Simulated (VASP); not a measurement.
# MgF2 (sol) (Pa-3) in VASP: notebook, part 2 of 2

VASP 6.6.1. Earlier steps stand in the parts before.

## (3) Single point, PBEsol

This run uses another cell than the first one, of 10.49 Å³/atom, 1.035 times its volume.

The input, INCAR:

```
PREC     = Accurate       # precision mode
ENCUT    = 520            # plane-wave cutoff, eV
EDIFF    = 1E-6           # SCF threshold, eV
ISMEAR   = 0              # smearing method
SIGMA    = 0.1            # smearing width, eV
LREAL    = F              # projectors in reciprocal space
LASPH    = T              # aspherical terms in the spheres
NELM     = 100            # most SCF steps
ALGO     = Normal         # electronic algorithm
ISIF     = 2              # what is computed and relaxed
LWAVE    = F              # write WAVECAR
LCHARG   = T              # write CHGCAR
GGA      = PS             # functional
LELF     = T              # ELF
LVHAR    = T            
NBANDS   = 44             # bands
```

The input, KPOINTS:

```
regular mesh
0
Gamma
  4 4 4
```

The input, POSCAR:

```
MgF2
1.0
    5.0123390000      0.0000000000      0.0000000000
    0.0000000000      5.0123390000      0.0000000000
    0.0000000000      0.0000000000      5.0123390000
Mg F
4 8
Direct
    0.0000000000      0.5000000000      0.5000000000
    0.5000000000      0.5000000000      0.0000000000
    0.5000000000      0.0000000000      0.5000000000
    0.0000000000      0.0000000000      0.0000000000
    0.3399270000      0.1600730000      0.8399270000
    0.1600730000      0.8399270000      0.3399270000
    0.8399270000      0.3399270000      0.1600730000
    0.6600730000      0.6600730000      0.6600730000
    0.3399270000      0.3399270000      0.3399270000
    0.1600730000      0.6600730000      0.8399270000
    0.8399270000      0.1600730000      0.6600730000
    0.6600730000      0.8399270000      0.1600730000
```

Potentials or basis: VASP PAW PBE potentials, release 64 (Mg, F).

The run is started by

```
$ cat potpaw_PBE.64/Mg/POTCAR potpaw_PBE.64/F/POTCAR > POTCAR
$ mpirun -np 1 vasp_std > vasp.out
```

OUTCAR:

```text
PREC = Accurate
   ENCUT = 520
   EDIFF = 1E-6
   ISMEAR = 0
   LREAL = F
   LASPH = T
   NELM = 100
   ISIF = 2
   GGA = PS

 ion  position               nearest neighbor table
   1  0.000  0.500  0.500-   7 2.05  10 2.05   8 2.05   9 2.05   6 2.05  11 2.05   2 3.54   3 3.54
                             4 3.54   2 3.54   4 3.54   3 3.54   4 3.54   4 3.54   2 3.54   3 3.54
   2  0.500  0.500  0.000-   8 2.05   9 2.05   5 2.05   7 2.05  10 2.05  12 2.05   1 3.54   3 3.54
                             4 3.54   1 3.54   3 3.54   3 3.54   4 3.54   3 3.54   1 3.54   4 3.54
   3  0.500  0.000  0.500-   5 2.05  12 2.05   8 2.05   9 2.05  11 2.05   6 2.05   1 3.54   2 3.54
                             4 3.54   2 3.54   4 3.54   1 3.54   2 3.54   2 3.54   1 3.54   4 3.54
   4  0.000  0.000  0.000-   6 2.05  11 2.05   7 2.05  10 2.05   5 2.05  12 2.05   1 3.54   2 3.54
                             3 3.54   1 3.54   3 3.54   1 3.54   2 3.54   1 3.54   2 3.54   3 3.54
   5  0.340  0.160  0.840-   3 2.05   2 2.05   4 2.05
   6  0.160  0.840  0.340-   4 2.05   3 2.05   1 2.05
   7  0.840  0.340  0.160-   1 2.05   2 2.05   4 2.05
   8  0.660  0.660  0.660-   2 2.05   1 2.05   3 2.05
   9  0.340  0.340  0.340-   2 2.05   1 2.05   3 2.05
  10  0.160  0.660  0.840-   1 2.05   2 2.05   4 2.05
  11  0.840  0.160  0.660-   4 2.05   3 2.05   1 2.05
  12  0.660  0.840  0.160-   3 2.05   2 2.05   4 2.05

  LATTYP: Found a simple cubic cell.
 ALAT       =     5.0123390000

  Lattice vectors:

 A1 = (   5.0123390000,   0.0000000000,   0.0000000000)
 A2 = (   0.0000000000,   5.0123390000,   0.0000000000)
 A3 = (   0.0000000000,   0.0000000000,   5.0123390000)

Analysis of symmetry for initial positions (statically):
=====================================================================
 Subroutine PRICEL returns:
 Original cell was already a primitive cell.

 Routine SETGRP: Setting up the symmetry group for a
 simple cubic supercell.

 Subroutine GETGRP returns: Found 24 space group operations
 (whereof  6 operations were pure point group operations)
 out of a pool of 48 trial point group operations.

The static configuration has the point symmetry S_6 .
 The point group associated with its full space group is T_h .

Analysis of symmetry for dynamics (positions and initial velocities):
=====================================================================
 Subroutine PRICEL returns:
 Original cell was already a primitive cell.

 Routine SETGRP: Setting up the symmetry group for a
 simple cubic supercell.

 Subroutine GETGRP returns: Found 24 space group operations
 (whereof  6 operations were pure point group operations)
 out of a pool of 48 trial point group operations.

The dynamic configuration has the point symmetry S_6 .
 The point group associated with its full space group is T_h .

 Subroutine INISYM returns: Found 24 space group operations
 (whereof  6 operations are pure point group operations),
 and found     1 'primitive' translations

----------------------------------------------------------------------------------------

                                     Primitive cell

[... 79 lines left out ...]
   number of dos      NEDOS =    301   number of ions     NIONS =     12
   total plane-waves  NPLWV =  64000
   dimension x,y,z NGX =    40 NGY =   40 NGZ =   40
   dimension x,y,z NGXF=    80 NGYF=   80 NGZF=   80
   ions per type =               4   8
   NGX,Y,Z   is equivalent  to a cutoff of  13.27, 13.27, 13.27 a.u.
   NGXF,Y,Z  is equivalent  to a cutoff of  26.53, 26.53, 26.53 a.u.
 SYSTEM =  unknown system
   PREC   = accura    normal or accurate (medium, high low for compatibility)
   ISTART =      0    job   : 0-new  1-cont  2-samecut
   ICHARG =      2    charge: 1-file 2-atom 10-const
   ISPIN  =      1    spin polarized calculation?
   LNONCOLLINEAR =      F non collinear calculations
   LSORBIT =      F    spin-orbit coupling
   LASPH  =      T    aspherical Exc in radial PAW
   ENCUT  =  520.0 eV  38.22 Ry    6.18 a.u.   9.32  9.32  9.32*2*pi/ulx,y,z
   NELM   =    100;   NELMIN=  2; NELMDL= -5     # of ELM steps
   EDIFF  = 0.1E-05   stopping-criterion for ELM
   LREAL  =      F    real-space projection
   EDIFFG = 0.1E-04   stopping-criterion for IOM
   NSW    =      0    number of steps for IOM
   IBRION =     -1    ionic relax: 0-MD 1-quasi-New 2-CG
   NFREE  =      0    steps in history (QN), initial steepest desc. (CG)
   ISIF   =      2    stress and relaxation
   ISYM   =      2    0-nonsym 1-usesym 2-fastsym
   POTIM  = 0.5000    time-step for ionic-motion
   TEBEG  =    0.0;   TEEND  =   0.0 temperature during run
   PSTRESS=    0.0 pullay stress
   NELECT =      64.0000    total number of electrons
   NUPDOWN=      -1.0000    fix difference up-down
   EMIN   =  10.00;   EMAX   =-10.00  energy-range for DOS
   EFERMI =   0.00;   METHOD = LEGACY
   ISMEAR =     0;   SIGMA  =   0.10  broadening in eV -4-tet -1-fermi 0-gaus
   EFERMI_NEDOS =   21; number of points for ismear=-14 and -15
   IALGO  =     38    algorithm
   IMIX   =      4    mixing-type and parameters
     AMIX     =   0.40;   BMIX     =  1.00
     AMIX_MAG =   1.60;   BMIX_MAG =  1.00
  volume/ion in A,a.u.               =      10.49        70.82
  Fermi-wavevector in a.u.,A,eV,Ry     =   1.306455  2.468842 23.222752  1.706824
  Thomas-Fermi vector in A             =   2.437256
   LORBIT       =      0    0 simple, 1 ext, 2 COOP (PROOUT), +10 PAW based schemes
   GGA     = PS    functional components
   LHFCALC =     F    Hartree Fock is set to
   AEXX    =    0.0000 exact exchange contribution
   IVDW    =     0    specifies the selected vdW correction
   LEPSILON=     F    determine dielectric tensor
   LRPA    =     F    only Hartree local field effects (RPA)
 non-spin polarized calculation
 Gauss-broadening in eV      SIGMA  =   0.10
  energy-cutoff  :      520.00
  volume of cell :      125.93
 maximum number of plane-waves:      3448
 NGX is ok and might be reduce to    40
   NGX = 19   NGY = 19   NGZ = 19

 number of electron      64.0000024 magnetization

 Free energy of the ion-electron system (eV)
  ---------------------------------------------------
  ext. energy  EPLUGINS =         0.00000000
  ---------------------------------------------------
  free energy    TOTEN  =       -64.48748967 eV

  energy without entropy =      -64.48748967  energy(sigma->0) =      -64.48748967

 E-fermi :  -0.3293     XC(G=0): -10.2965

 val. band max:       -0.8255539386   @ k =   0.0000   0.0000   0.0000
 cond. band min:       5.6957962614   @ k =   0.0000   0.0000   0.0000
 fundamental gap:      6.5213502001
 Fermi energy:        -0.3292882260

 k-point     1 :       0.0000    0.0000    0.0000
  band No.  band energies     occupation
      1     -21.4426      2.00000
      2     -20.7056      2.00000
      3     -20.7056      2.00000
      4     -20.7056      2.00000
      5     -20.5022      2.00000
      6     -20.5022      2.00000
[... 506 lines left out ...]
     43      14.6756      0.00000
     44      14.6756      0.00000

------------------------ aborting loop because EDIFF is reached ----------------------------------------

  FORCE on cell =-STRESS in cart. coord.  units (eV):
  Direction    XX          YY          ZZ          XY          YZ          ZX
  --------------------------------------------------------------------------------------
  -------------------------------------------------------------------------------------
  Total       -3.5593449     -3.5593449     -3.5593449     -0.0000000     -0.0000000      0.0000000
  in kB      -45.2855192    -45.2855192    -45.2855192     -0.0000000     -0.0000000      0.0000000
  external PRESSURE =     -45.2855192 kB  Pullay stress =       0.0000000 kB

 VOLUME and BASIS-vectors are now :
 -----------------------------------------------------------------------------
  energy-cutoff  :      520.00
  volume of cell :      125.93
      direct lattice vectors                 reciprocal lattice vectors
     5.012339000  0.000000000  0.000000000     0.199507655  0.000000000  0.000000000
     0.000000000  5.012339000  0.000000000     0.000000000  0.199507655  0.000000000
     0.000000000  0.000000000  5.012339000     0.000000000  0.000000000  0.199507655

 POSITION                                       TOTAL-FORCE (eV/Angst)
 -----------------------------------------------------------------------------------
      0.00000      2.50617      2.50617         0.000000     -0.000000      0.000000
      2.50617      2.50617      0.00000         0.000000     -0.000000      0.000000
      2.50617      0.00000      2.50617         0.000000     -0.000000      0.000000
      0.00000      0.00000      0.00000         0.000000     -0.000000      0.000000
      1.70383      0.80234      4.21000        -0.013203      0.013203     -0.013203
      0.80234      4.21000      1.70383         0.013203     -0.013203     -0.013203
      4.21000      1.70383      0.80234        -0.013203     -0.013203      0.013203
      3.30851      3.30851      3.30851         0.013203      0.013203      0.013203
      1.70383      1.70383      1.70383        -0.013203     -0.013203     -0.013203
      0.80234      3.30851      4.21000         0.013203      0.013203     -0.013203
      4.21000      0.80234      3.30851        -0.013203      0.013203      0.013203
      3.30851      4.21000      0.80234         0.013203     -0.013203      0.013203
 -----------------------------------------------------------------------------------
    total drift:                                0.000000      0.000000     -0.000000

  FREE ENERGIE OF THE ION-ELECTRON SYSTEM (eV)
  ---------------------------------------------------
  free  energy   TOTEN  =       -64.4874896690 eV

  energy  without entropy=      -64.4874896690  energy(sigma->0) =      -64.48748967
```

Run time: 47 s. Hardware: 1 thread of Intel Xeon Platinum 8375C at 2.90GHz (Ice Lake), shared host; peak memory 0.25 GiB.

What came out:

* Free energy: -64.4875 eV
* Pressure: -4.5 GPa
* Largest force: 0.023 eV/Å
* Band gap on the k mesh: 6.52 eV, direct

Forces on the atoms (eV/Å):
```
Mg   0.000  0.000  0.000
Mg   0.000  0.000  0.000
Mg   0.000  0.000  0.000
Mg   0.000  0.000  0.000
F   -0.013  0.013 -0.013
F    0.013 -0.013 -0.013
F   -0.013 -0.013  0.013
F    0.013  0.013  0.013
F   -0.013 -0.013 -0.013
F    0.013  0.013 -0.013
F   -0.013  0.013  0.013
F    0.013 -0.013  0.013
```

Levels at points of the mesh, in eV from the valence-band top:
| k point | band 30 | band 31 | band 32 | band 33 | band 34 | band 35 |
| --- | --- | --- | --- | --- | --- | --- |
| (0.00, 0.00, 0.00) | 0.00 | 0.00 | 0.00 | 6.52 | 12.17 | 12.17 |
| (0.50, 0.00, 0.00) | -0.28 | -0.06 | -0.06 | 8.77 | 8.77 | 12.49 |
| (0.50, 0.50, 0.00) | -0.26 | -0.26 | -0.26 | 10.32 | 10.32 | 10.32 |
| (0.50, 0.50, 0.50) | -0.48 | -0.48 | -0.48 | 11.47 | 11.47 | 11.47 |

Caveat: the PAW data sets were made with another functional, which shifts forces and pressure a little.
